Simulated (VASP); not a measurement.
A run of VASP 6.6.1:

The input INCAR:

```
ALGO = Normal
EDIFF = 1E-6
ENCUT = 600
GGA = PS
GGA_COMPAT = F
ISIF = 2
ISMEAR = 0
LASPH = T
LCHARG = F
LREAL = F
LWAVE = F
NBANDS = 46
NELM = 120
PREC = Accurate
SIGMA = 0.1
```

Contents of KPOINTS:

```
k-points
0
Gamma
  6 6 6
```

The input POSCAR:

```
Ga2AsN
1.0
    0.0000000000      2.5353673009      2.5353673009
    2.5353673009      0.0000000000      2.5353673009
   10.2771296264     10.2771296264     -0.1356604229
Ga N As
4 2 2
Direct
   -0.0556136942     -0.0556136942      0.0417102707
    0.0032441595      0.0032441595      0.2475668804
    0.0608654392      0.0608654392      0.4543509206
    0.0036535353      0.0036535353      0.7472598485
    0.2203718943      0.2203718943      0.0847210793
    0.2767391829      0.2767391829      0.2924456129
    0.2723334046      0.2723334046      0.5457499465
    0.2184060784      0.2184060784      0.8361954412
```

Potentials or basis: VASP PAW PBE potentials, release 64 (Ga_d, N, As).

Launch:

```sh
$ cat potpaw_PBE.64/Ga_d/POTCAR potpaw_PBE.64/N/POTCAR potpaw_PBE.64/As/POTCAR > POTCAR
$ mpirun -np 1 vasp_std > vasp.out
```

Hardware: 1 thread of AMD EPYC 7R13, on a shared host.

How long does it take, and how much memory?

It took 21 min on 1 thread of AMD EPYC 7R13 (shared host), peak memory 0.41 GiB. Counts: scf iterations 29, k points 32.
